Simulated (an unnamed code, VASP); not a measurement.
Two plane-wave programs on InSe

```
In Se
1.0
     5.89504   -2.07864   -0.07479
     5.89504    2.07864   -0.07479
    -1.66488    0.00000    4.67333
In Se
2 2
Direct
  0.88817 0.88817 0.04783
  0.11183 0.11183 0.95217
  0.66184 0.66184 0.66855
  0.33816 0.33816 0.33145
```

Alike in both runs: task single point; functional r2SCAN; k mesh 8 × 8 × 6; occupations gaussian, width 0.05 eV; no spin polarisation.

```csv
,VASP,unnamed code
version,VASP 6.6.1,unnamed code
potentials or method,"VASP PAW PBE potentials, release 64 (In_d, Se)","scalar-relativistic, plane waves, PAW"
plane-wave cutoff (eV),520,500
valence electrons in the cell,38,58
```

VASP gave:

```
gap on the k mesh at the Fermi level (eV)                     : 1.46
least direct gap on the mesh (eV)                             : 1.64
pressure (GPa)                                                : -0.3
traceless stress, the component that is largest in VASP (GPa) : 0.89
rms of the force components (eV/Å)                            : 0.090
```

**Question.** Estimate the unnamed code's values.

**Answer.** gap on the k mesh at the Fermi level (eV): 1.47; least direct gap on the mesh (eV): 1.64; pressure (GPa): -0.4; traceless stress, the component that is largest in VASP (GPa): 0.89; rms of the force components (eV/Å): 0.084.

VASP's potentials were made for PBE, not for r2SCAN. Atom by atom the forces differ by 0.007 eV/Å (rms over components). VASP's potentials hold 38 valence electrons a cell and the unnamed code's 58, so a difference there can come from the potentials and not from the codes.

Cost of the runs:

- unnamed code: 65 s of wall time on 1 thread of an Arm Neoverse V2, started by `dft run input.yaml --threads 1 --pin off --max-ram 2560MiB --backend cpu --events-out ev --progress --plain --runs-dir out`.

Each time is that of a single run on a host shared with other jobs, which can slow it. A run may also have computed things that aren't shown. The unnamed code was a development build. These times show the scale of the cost.
